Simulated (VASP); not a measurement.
Here is a VASP 6.6.1 calculation.

INCAR

```
SYSTEM = WSe2
PREC = Accurate
ENCUT = 520
EDIFF = 1E-6
ISMEAR = -1
SIGMA = 0.02
LREAL = .False.
LASPH = .True.
NELM = 60
ALGO = Normal
ISIF = 2
LWAVE = .False.
LCHARG = .True.
LDIPOL = .True.
IDIPOL = 3
DIPOL = 0.5 0.5 0.288
GGA = PE
LELF = .True.
LVHAR = .True.
LVACPOTAV = .True.
NBANDS = 20
```

The input KPOINTS:

```
regular mesh
0
Gamma
  12 12 1
  0 0 0
```

Contents of POSCAR:

```
WSe2
1.0
    3.2481338197      0.0000000000      0.0000000000
   -1.6240669099      2.8703738804      0.0000000000
    0.0000000000      0.0000000000     31.2377754424
W Se
1 2
Direct
    0.3341465025      0.6682930050      0.2881127056
    0.6662600821      0.3325201641      0.3416617457
    0.6662600821      0.3325201641      0.2345636655
```

Potentials or basis: VASP PAW PBE potentials, release 64 (W_sv, Se).

Run with:

```sh
$ cat potpaw_PBE.64/W_sv/POTCAR potpaw_PBE.64/Se/POTCAR > POTCAR
$ mpirun -np 1 vasp_std > vasp.out
```

Task: Predict the largest force.

Result: 0.400 eV/Å.

Task: Predict the band gap on the k mesh.

Result: 1.66 eV.

Forces on the atoms (eV/Å):
```
W    0.000  0.022  0.000
Se   0.000 -0.011  0.400
Se   0.000 -0.011 -0.400
```

Caveat: the cell differs from its parent crystal (uniaxial x strain -2.0%); spin-orbit coupling is left out, which moves the levels of the heavy elements.

Run time: the PBE single point behind this (3 atoms in its input) needed 3.8 min on one MPI rank of Intel Xeon 6975P-C (Granite Rapids). The host was shared, so the time is rough.
